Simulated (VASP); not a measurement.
Here is a VASP 6.6.1 calculation.

The input POSCAR:

```
Rb3Pt
1.0
    5.4987900000      0.0000000000      0.0000000000
    0.0000000000      5.4987900000      0.0000000000
    0.0000000000      0.0000000000      5.4987900000
Pt Rb
1 3
Direct
    0.5000000000      0.5000000000      0.5000000000
    0.5000000000      0.0000000000      0.0000000000
    0.0000000000      0.5000000000      0.0000000000
    0.0000000000      0.0000000000      0.5000000000
```

Contents of INCAR.step1:

```
PREC = Accurate
ENCUT = 520
ISMEAR = -1
SIGMA = 0.05
LREAL = F
LASPH = T
NELM = 60
NBANDS = 26
GGA = PE
ALGO = Normal
EDIFF = 1E-4
LWAVE = T
LCHARG = F
```

Contents of INCAR.step2:

```
PREC = Accurate
ENCUT = 520
EDIFF = 1E-6
ISMEAR = -1
SIGMA = 0.05
LREAL = F
LASPH = T
NELM = 60
ALGO = Normal
ISIF = 2
LWAVE = F
LCHARG = F
METAGGA = R2SCAN
LMIXTAU = T
NBANDS = 26
ISTART = 1
```

File KPOINTS:

```
regular mesh
0
Gamma
  4 4 4
```

Potentials or basis: VASP PAW PBE potentials, release 64 (Pt, Rb_sv).

Run with:

```console
$ cat potpaw_PBE.64/Pt/POTCAR potpaw_PBE.64/Rb_sv/POTCAR > POTCAR
$ cp INCAR.step1 INCAR
$ mpirun -np 1 vasp_std > vasp.out
$ cp INCAR.step2 INCAR
$ mpirun -np 1 vasp_std > vasp.out
```

Problem. What does it give for the band gap on the k mesh?

Solution. Zero (an odd number of electrons rules out a gap without spin polarisation).

Problem. What does it give for the pressure?

Solution. -0.7 GPa.

Caveat: the PAW data sets were made with another functional, which shifts forces and pressure a little; spin-orbit coupling is left out, which moves the levels of the heavy elements.

The r2SCAN single point behind this (4 atoms in its input) took 1.9 min (wall time) on one MPI rank of Intel Xeon 8481C. The host was shared, so the time is rough.
